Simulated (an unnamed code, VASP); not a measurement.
**One calculation of Li2O, two programs**

Contents of INCAR:

```
PREC = Accurate
ENCUT = 750
EDIFF = 1E-6
ISMEAR = 0
SIGMA = 0.05
LREAL = F
LASPH = T
NELM = 120
ALGO = Normal
ISIF = 2
LWAVE = F
LCHARG = F
GGA = CA
NBANDS = 13
GGA_COMPAT = F
```

The input KPOINTS:

```
regular mesh
0
Gamma
  10 10 10
```

The input POSCAR:

```
Li2O
1.0
    0.0000000000      2.2467441969      2.2467441969
    2.2467441969      0.0000000000      2.2467441969
    2.2467441969      2.2467441969      0.0000000000
Li O
2 1
Direct
    0.2343773937      0.2552075354      0.2447924646
    0.7343773937      0.7552075354      0.7447924646
    0.0135534580     -0.0045178193      0.0045178193
```

Input for the unnamed code:

```yaml
crystal:
  lattice:
    - [0.0, 2.2467441969, 2.2467441969]
    - [2.2467441969, 0.0, 2.2467441969]
    - [2.2467441969, 2.2467441969, 0.0]
  atoms:
    - { symbol: Li, position: [0.2343773937, 0.2552075354, 0.2447924646] }
    - { symbol: Li, position: [0.7343773937, 0.7552075354, 0.7447924646] }
    - { symbol: O, position: [0.013553458, -0.0045178193, 0.0045178193] }
basis:
  ecutwfc: 520.0
kpoints:
  mp_grid: { grid: [10, 10, 10] }
hamiltonian:
  xc: lda
  pseudopotentials: { kind: paw }
scf:
  occupations: { method: gaussian, width: 0.05 }
output:
  forces: true
  stress: true
  eigenvalues: true
```

Change from the starting cell: mode 5 frozen in at -0.047 Å and mode 6 at -0.023 Å (largest displacements).

Alike in both runs: task single point; functional LDA; k mesh 10 × 10 × 10; occupations gaussian, width 0.05 eV; no spin polarisation.

|  | VASP | unnamed code |
| --- | --- | --- |
| version | VASP 6.6.1 | unnamed code |
| potentials or method | VASP PAW LDA potentials, release 64 (Li_sv, O) | scalar-relativistic, plane waves, PAW |
| plane-wave cutoff (eV) | 750 | 520 |
| valence electrons in the cell | 12 | 12 |

The unnamed code gave:

- gap on the k mesh at the Fermi level (eV): 4.93
- least direct gap on the mesh (eV): 5.85
- pressure (GPa): 0.6
- traceless stress, the component that is largest in VASP (GPa): 0.51
- rms of the force components (eV/Å): 0.255

Task: Estimate VASP's values.

Result: gap on the k mesh at the Fermi level (eV): 4.92; least direct gap on the mesh (eV): 5.86; pressure (GPa): 0.3; traceless stress, the component that is largest in VASP (GPa): 0.52; rms of the force components (eV/Å): 0.258.

LDA's correlation is that of Perdew and Zunger in VASP and of Perdew and Wang (1992) in the unnamed code. Atom by atom the forces differ by 0.004 eV/Å (rms over components).

Cost of the runs:

|  | unnamed code | VASP |
| --- | --- | --- |
| wall time | 12 s | not given |
| run on | 1 thread | 1 core |
| processor | Arm Neoverse N1 | AMD EPYC 9R45 (Zen 5) |
| launch command | `dft run input.yaml --threads 1 --pin off --max-ram 2048MiB --backend cpu --events-out ev --progress --plain --runs-dir out` | `mpirun -np 1 vasp_std > vasp.out` |

Each time is that of a single run on a shared host, so it is rough. A run may also have computed things that aren't shown. The unnamed code was a development build.
